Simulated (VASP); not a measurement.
# KTaO3 (P4/mmm) in VASP: further runs

KTaO3 is run at these levels: PBEsol; tasks: single point.

Everything below comes from runs of VASP 6.6.1. Logs are shortened: lines on timing, memory, paths and dates and some standing lists are left out, and cuts for length are marked.

**1. The cell of the first run**

It takes space group P4/mmm (No. 123, tetragonal). The conventional cell has a = 3.866 Å, b = 3.866 Å, c = 4.029 Å, α = 90.00°, β = 90.00°, γ = 90.00°. K (site symmetry 4/mmm) has 12 O at 2.73 to 2.79 Å and 8 Ta at 3.40 Å within 3.6 Å. Ta (site symmetry 4/mmm) has 6 O at 1.93 to 2.01 Å within 2.6 Å. Within 2.6 Å of O (site symmetry mmm) lie 2 Ta at 1.93 Å. Within 2.8 Å of O (site symmetry 4/mmm) lie 2 Ta at 2.01 Å and 4 K at 2.73 Å and 8 O at 2.79 Å.

**2. Single point, PBEsol (biaxial strain in the a-b plane: -3.0 %, then relaxed in part)**

The input, INCAR:

```
PREC     = Accurate       # precision mode
ENCUT    = 700            # plane-wave cutoff, eV
EDIFF    = 1E-6           # SCF threshold, eV
ISMEAR   = 0              # smearing method
SIGMA    = 0.02           # smearing width, eV
LREAL    = False          # projectors in reciprocal space
LASPH    = True           # aspherical terms in the spheres
NELM     = 120            # most SCF steps
ALGO     = Normal         # electronic algorithm
ISIF     = 2              # what is computed and relaxed
LWAVE    = False          # write WAVECAR
LCHARG   = False          # write CHGCAR
GGA      = PS             # functional
NBANDS   = 28             # bands
GGA_COMPAT= False
```

The input, KPOINTS:

```
Automatic mesh
0
Gamma
  8 8 8
```

The input, POSCAR:

```
KTaO3
1.0
    3.8660436127      0.0000000000      0.0000000000
    0.0000000000      3.8660436127      0.0000000000
    0.0000000000      0.0000000000      4.0292823697
K Ta O
1 1 3
Direct
    0.5000000000      0.5000000000      0.5000000000
    0.0000000000      0.0000000000      0.0000000000
    0.0000000000      0.5000000000      0.0000000000
    0.0000000000      0.0000000000      0.5000000000
    0.5000000000      0.0000000000      0.0000000000
```

Potentials or basis: VASP PAW PBE potentials, release 64 (K_sv, Ta_sv_GW, O).

The run is started by

```console
> cat potpaw_PBE.64/K_sv/POTCAR potpaw_PBE.64/Ta_sv_GW/POTCAR potpaw_PBE.64/O/POTCAR > POTCAR
> mpirun -np 1 vasp_std > vasp.out
```

OUTCAR:

```text
PREC = Accurate
   ENCUT = 700
   EDIFF = 1E-6
   ISMEAR = 0
   LREAL = False
   LASPH = True
   NELM = 120
   ISIF = 2
   GGA = PS

 ion  position               nearest neighbor table
   1  0.500  0.500  0.500-   4 2.73   4 2.73   4 2.73   4 2.73   5 2.79   3 2.79   5 2.79   5 2.79
                             3 2.79   5 2.79   3 2.79   3 2.79   2 3.40   2 3.40   2 3.40   2 3.40
   2  0.000  0.000  0.000-   3 1.93   5 1.93   3 1.93   5 1.93   4 2.01   4 2.01   1 3.40   1 3.40
                             1 3.40   1 3.40   1 3.40   1 3.40   1 3.40   1 3.40
   3  0.000  0.500  0.000-   2 1.93   2 1.93   1 2.79   1 2.79   1 2.79   1 2.79
   4  0.000  0.000  0.500-   2 2.01   2 2.01   1 2.73   1 2.73   1 2.73   1 2.73
   5  0.500  0.000  0.000-   2 1.93   2 1.93   1 2.79   1 2.79   1 2.79   1 2.79

  LATTYP: Found a simple tetragonal cell.
 ALAT       =     3.8660436127
 C/A-ratio  =     1.0422237236

  Lattice vectors:

 A1 = (   3.8660436127,   0.0000000000,   0.0000000000)
 A2 = (   0.0000000000,   3.8660436127,   0.0000000000)
 A3 = (   0.0000000000,   0.0000000000,   4.0292823697)

Analysis of symmetry for initial positions (statically):
=====================================================================
 Subroutine PRICEL returns:
 Original cell was already a primitive cell.

 Routine SETGRP: Setting up the symmetry group for a
 simple tetragonal supercell.

 Subroutine GETGRP returns: Found 16 space group operations
 (whereof 16 operations were pure point group operations)
 out of a pool of 16 trial point group operations.

The static configuration has the point symmetry D_4h.

Analysis of symmetry for dynamics (positions and initial velocities):
=====================================================================
 Subroutine PRICEL returns:
 Original cell was already a primitive cell.

 Routine SETGRP: Setting up the symmetry group for a
 simple tetragonal supercell.

 Subroutine GETGRP returns: Found 16 space group operations
 (whereof 16 operations were pure point group operations)
 out of a pool of 16 trial point group operations.

The dynamic configuration has the point symmetry D_4h.

 Subroutine INISYM returns: Found 16 space group operations
 (whereof 16 operations are pure point group operations),
 and found     1 'primitive' translations

----------------------------------------------------------------------------------------

                                     Primitive cell

  volume of cell :      60.2228

  direct lattice vectors                    reciprocal lattice vectors
     3.866043613  0.000000000  0.000000000     0.258662369  0.000000000  0.000000000
     0.000000000  3.866043613  0.000000000     0.000000000  0.258662369  0.000000000
     0.000000000  0.000000000  4.029282370     0.000000000  0.000000000  0.248183152

  length of vectors
     3.866043613  3.866043613  4.029282370     0.258662369  0.258662369  0.248183152

  position of ions in fractional coordinates (direct lattice)
     0.500000000  0.500000000  0.500000000
     0.000000000  0.000000000  0.000000000
     0.000000000  0.500000000  0.000000000
     0.000000000  0.000000000  0.500000000
     0.500000000  0.000000000  0.000000000

  ion indices of the primitive-cell ions
   primitive index   ion index
                 1           1
                 2           2
                 3           3
                 4           4
                 5           5

----------------------------------------------------------------------------------------

 KPOINTS: Automatic mesh

Automatic generation of k-mesh.
 Grid dimensions read from file:
 generate k-points for:    8    8    8

 Generating k-lattice:

  Cartesian coordinates                     Fractional coordinates (reciprocal lattice)
     0.032332796  0.000000000  0.000000000     0.125000000  0.000000000  0.000000000
     0.000000000  0.032332796  0.000000000     0.000000000  0.125000000  0.000000000
     0.000000000  0.000000000  0.031022894     0.000000000  0.000000000  0.125000000

  Length of vectors
     0.032332796  0.032332796  0.031022894

  Shift w.r.t. Gamma in fractional coordinates (k-lattice)
     0.000000000  0.000000000  0.000000000

 Subroutine IBZKPT returns following result:
 ===========================================

 Found     75 irreducible k-points:

 Following reciprocal coordinates:
            Coordinates               Weight
  0.000000  0.000000  0.000000      1.000000
  0.125000  0.000000  0.000000      4.000000
  0.250000  0.000000  0.000000      4.000000
  0.375000  0.000000  0.000000      4.000000
  0.500000  0.000000  0.000000      2.000000
  0.125000  0.125000  0.000000      4.000000
[... 16 lines left out ...]
  0.375000  0.125000  0.125000     16.000000
  0.500000  0.125000  0.125000      8.000000
 [... further k-points ...]
   k-points           NKPTS =     75   k-points in BZ     NKDIM =     75   number of bands    NBANDS=     28
   number of dos      NEDOS =    301   number of ions     NIONS =      5
   total plane-waves  NPLWV =  46656
   dimension x,y,z NGX =    36 NGY =   36 NGZ =   36
   dimension x,y,z NGXF=    72 NGYF=   72 NGZF=   72
   ions per type =               1   1   3
   NGX,Y,Z   is equivalent  to a cutoff of  15.48, 15.48, 14.85 a.u.
   NGXF,Y,Z  is equivalent  to a cutoff of  30.96, 30.96, 29.71 a.u.
 SYSTEM =  unknown system
   PREC   = accura    normal or accurate (medium, high low for compatibility)
   ISTART =      0    job   : 0-new  1-cont  2-samecut
   ICHARG =      2    charge: 1-file 2-atom 10-const
   ISPIN  =      1    spin polarized calculation?
   LNONCOLLINEAR =      F non collinear calculations
   LSORBIT =      F    spin-orbit coupling
   LASPH  =      T    aspherical Exc in radial PAW
   ENCUT  =  700.0 eV  51.45 Ry    7.17 a.u.   8.34  8.34  8.69*2*pi/ulx,y,z
   NELM   =    120;   NELMIN=  2; NELMDL= -5     # of ELM steps
   EDIFF  = 0.1E-05   stopping-criterion for ELM
   LREAL  =      F    real-space projection
   EDIFFG = 0.1E-04   stopping-criterion for IOM
   NSW    =      0    number of steps for IOM
   IBRION =     -1    ionic relax: 0-MD 1-quasi-New 2-CG
   NFREE  =      0    steps in history (QN), initial steepest desc. (CG)
   ISIF   =      2    stress and relaxation
   ISYM   =      2    0-nonsym 1-usesym 2-fastsym
   POTIM  = 0.5000    time-step for ionic-motion
   TEBEG  =    0.0;   TEEND  =   0.0 temperature during run
   PSTRESS=    0.0 pullay stress
   NELECT =      40.0000    total number of electrons
   NUPDOWN=      -1.0000    fix difference up-down
   EMIN   =  10.00;   EMAX   =-10.00  energy-range for DOS
   EFERMI =   0.00;   METHOD = LEGACY
   ISMEAR =     0;   SIGMA  =   0.02  broadening in eV -4-tet -1-fermi 0-gaus
   EFERMI_NEDOS =   21; number of points for ismear=-14 and -15
   IALGO  =     38    algorithm
   IMIX   =      4    mixing-type and parameters
     AMIX     =   0.40;   BMIX     =  1.00
     AMIX_MAG =   1.60;   BMIX_MAG =  1.00
  volume/ion in A,a.u.               =      12.04        81.28
  Fermi-wavevector in a.u.,A,eV,Ry     =   1.428371  2.699230 27.759210  2.040244
  Thomas-Fermi vector in A             =   2.548440
   LORBIT       =      0    0 simple, 1 ext, 2 COOP (PROOUT), +10 PAW based schemes
   GGA     = PS    functional components
   LHFCALC =     F    Hartree Fock is set to
   AEXX    =    0.0000 exact exchange contribution
   IVDW    =     0    specifies the selected vdW correction
   LEPSILON=     F    determine dielectric tensor
   LRPA    =     F    only Hartree local field effects (RPA)
 non-spin polarized calculation
 Gauss-broadening in eV      SIGMA  =   0.02
  energy-cutoff  :      700.00
  volume of cell :       60.22
 maximum number of plane-waves:      2561
 NGX is ok and might be reduce to    36

 number of electron      39.9999996 magnetization

 Free energy of the ion-electron system (eV)
  ---------------------------------------------------
  ext. energy  EPLUGINS =         0.00000000
  ---------------------------------------------------
  free energy    TOTEN  =       -45.30892645 eV

  energy without entropy =      -45.30892645  energy(sigma->0) =      -45.30892645

 E-fermi :   3.6244     XC(G=0): -11.5425

 val. band max:        3.5302075024   @ k =   0.5000   0.5000   0.5000
 cond. band min:       5.7144087778   @ k =   0.0000   0.0000   0.0000
 fundamental gap:      2.1842012754
 Fermi energy:         3.6244246938

 k-point     1 :       0.0000    0.0000    0.0000
  band No.  band energies     occupation
      1     -63.6896      2.00000
      2     -30.2757      2.00000
      3     -30.2757      2.00000
      4     -30.1869      2.00000
      5     -23.5581      2.00000
      6     -14.2464      2.00000
[... 20 lines left out ...]
     27      11.3920      0.00000
     28      11.5541      0.00000

 k-point     2 :       0.1250    0.0000    0.0000
  band No.  band energies     occupation
      1     -63.6895      2.00000
      2     -30.2968      2.00000
      3     -30.2749      2.00000
      4     -30.1860      2.00000
      5     -23.5517      2.00000
      6     -14.1702      2.00000
[... 20 lines left out ...]
     27      11.7628      0.00000
     28      12.0144      0.00000

 k-point     3 :       0.2500    0.0000    0.0000
  band No.  band energies     occupation
      1     -63.6891      2.00000
      2     -30.3472      2.00000
      3     -30.2728      2.00000
      4     -30.1839      2.00000
      5     -23.5363      2.00000
      6     -14.0897      2.00000
[... 20 lines left out ...]
     27      12.3402      0.00000
     28      13.3483      0.00000

 k-point     4 :       0.3750    0.0000    0.0000
  band No.  band energies     occupation
      1     -63.6887      2.00000
      2     -30.3967      2.00000
      3     -30.2708      2.00000
      4     -30.1818      2.00000
      5     -23.5209      2.00000
      6     -14.0833      2.00000
[... 578 lines left out ...]
     27      12.7311      0.00000
     28      13.7149      0.00000

 k-point    23 :       0.3750    0.1250    0.1250
  band No.  band energies     occupation
      1     -63.6885      2.00000
      2     -30.3950      2.00000
      3     -30.2912      2.00000
      4     -30.1932      2.00000
      5     -23.5151      2.00000
      6     -13.8687      2.00000
[... 20 lines left out ...]
     27      13.2686      0.00000
     28      14.3151      0.00000

 k-point    24 :       0.5000    0.1250    0.1250
  band No.  band energies     occupation
      1     -63.6884      2.00000
      2     -30.4152      2.00000
      3     -30.2903      2.00000
      4     -30.1923      2.00000
      5     -23.5096      2.00000
      6     -13.8686      2.00000
[... 20 lines left out ...]
     27      13.4553      0.00000
     28      14.2882      0.00000

 [... further k-points ...]

------------------------ aborting loop because EDIFF is reached ----------------------------------------

  FORCE on cell =-STRESS in cart. coord.  units (eV):
  Direction    XX          YY          ZZ          XY          YZ          ZX
  --------------------------------------------------------------------------------------
  -------------------------------------------------------------------------------------
  Total        6.9443353      6.9443353      0.0762222      0.0000000      0.0000000      0.0000000
  in kB      184.7481352    184.7481352      2.0278270      0.0000000      0.0000000      0.0000000
  external PRESSURE =     123.8413658 kB  Pullay stress =       0.0000000 kB

 VOLUME and BASIS-vectors are now :
 -----------------------------------------------------------------------------
  energy-cutoff  :      700.00
  volume of cell :       60.22
      direct lattice vectors                 reciprocal lattice vectors
     3.866043613  0.000000000  0.000000000     0.258662369  0.000000000  0.000000000
     0.000000000  3.866043613  0.000000000     0.000000000  0.258662369  0.000000000
     0.000000000  0.000000000  4.029282370     0.000000000  0.000000000  0.248183152

 POSITION                                       TOTAL-FORCE (eV/Angst)
 -----------------------------------------------------------------------------------
      1.93302      1.93302      2.01464         0.000000      0.000000      0.000000
      0.00000      0.00000      0.00000         0.000000      0.000000      0.000000
      0.00000      1.93302      0.00000         0.000000      0.000000      0.000000
      0.00000      0.00000      2.01464         0.000000      0.000000      0.000000
      1.93302      0.00000      0.00000         0.000000      0.000000      0.000000
 -----------------------------------------------------------------------------------
    total drift:                                0.000000      0.000000     -0.000000

  FREE ENERGIE OF THE ION-ELECTRON SYSTEM (eV)
  ---------------------------------------------------
  free  energy   TOTEN  =       -45.3089264509 eV

  energy  without entropy=      -45.3089264509  energy(sigma->0) =      -45.30892645
```

Wall time 3.1 min (1 thread of Intel Xeon Platinum 8488C (Sapphire Rapids), shared host); peak memory 0.35 GiB.

What came out:

```
Free energy            : -45.3089 eV
Pressure               : 12.4 GPa
Band gap on the k mesh : 2.18 eV (least direct gap 2.74 eV)
```

Caveat: the cell differs from its parent crystal (biaxial strain in the a-b plane: -3.0 %, then relaxed in part); the stress differs along the axes, from 0 to 18 GPa; the PAW data sets were made with another functional, which shifts forces and pressure a little; spin-orbit coupling is left out, which moves the levels of the heavy elements.

**3. Single point, PBEsol (biaxial strain in the a-b plane: -4.5 %, then relaxed in part)**

The input, INCAR:

```
PREC = Accurate ; ENCUT = 700
EDIFF = 1E-6 ; ISMEAR = 0
SIGMA = 0.02 ; LREAL = False
LASPH = True ; NELM = 120
ALGO = Normal ; ISIF = 2
LWAVE = False ; LCHARG = False
GGA = PS ; NBANDS = 28
GGA_COMPAT = False
```

KPOINTS is that of step 2.

Changes to POSCAR since step 2:

```diff
@@ -2,5 +2,5 @@
 1.0
-    3.8660436127      0.0000000000      0.0000000000
-    0.0000000000      3.8660436127      0.0000000000
-    0.0000000000      0.0000000000      4.0292823697
+    3.8062594331      0.0000000000      0.0000000000
+    0.0000000000      3.8062594331      0.0000000000
+    0.0000000000      0.0000000000      4.0535977056
 K Ta O
```

Potentials or basis: VASP PAW PBE potentials, release 64 (K_sv, Ta_sv_GW, O).

The run is started by

```console
> cat potpaw_PBE.64/K_sv/POTCAR potpaw_PBE.64/Ta_sv_GW/POTCAR potpaw_PBE.64/O/POTCAR > POTCAR
> mpirun -np 1 vasp_std > vasp.out
```

It took 2.5 min on 1 thread of AMD EPYC 9R45 (Zen 5), shared host; peak memory 0.31 GiB.

Results (log left out):

```yaml
Free_energy: -45.0255 eV
Pressure: 20.3 GPa
Band_gap_on_the_k_mesh: 2.20 eV (least direct gap 2.71 eV)
```

Stress tensor (GPa, compression positive):
```
30.32  0.00  0.00
 0.00 30.32  0.00
 0.00  0.00  0.24
```

Levels at points of the mesh, in eV from the valence-band top:
| k point | band 17 | band 18 | band 19 | band 20 | band 21 | band 22 | band 23 | band 24 |
| --- | --- | --- | --- | --- | --- | --- | --- | --- |
| (0.00, 0.00, 0.00) | -1.10 | -0.65 | -0.51 | -0.51 | 2.20 | 2.20 | 2.30 | 6.44 |
| (0.50, 0.00, 0.00) | -2.07 | -1.65 | -0.88 | -0.73 | 2.44 | 5.81 | 5.81 | 7.10 |
| (0.50, 0.50, 0.00) | -1.52 | -1.13 | -1.13 | -0.13 | 5.86 | 5.86 | 7.42 | 7.57 |
| (0.00, 0.00, 0.50) | -2.15 | -1.89 | -0.87 | -0.87 | 2.44 | 4.93 | 4.93 | 8.34 |
| (0.50, 0.00, 0.50) | -1.83 | -1.79 | -1.43 | -0.10 | 5.00 | 5.83 | 6.83 | 9.20 |
| (0.50, 0.50, 0.50) | -4.05 | -0.10 | 0.00 | 0.00 | 7.04 | 7.04 | 7.60 | 8.77 |

Caveat: the cell differs from its parent crystal (biaxial strain in the a-b plane: -4.5 %, then relaxed in part); the stress differs along the axes, from 0 to 30 GPa; the PAW data sets were made with another functional, which shifts forces and pressure a little; spin-orbit coupling is left out, which moves the levels of the heavy elements.
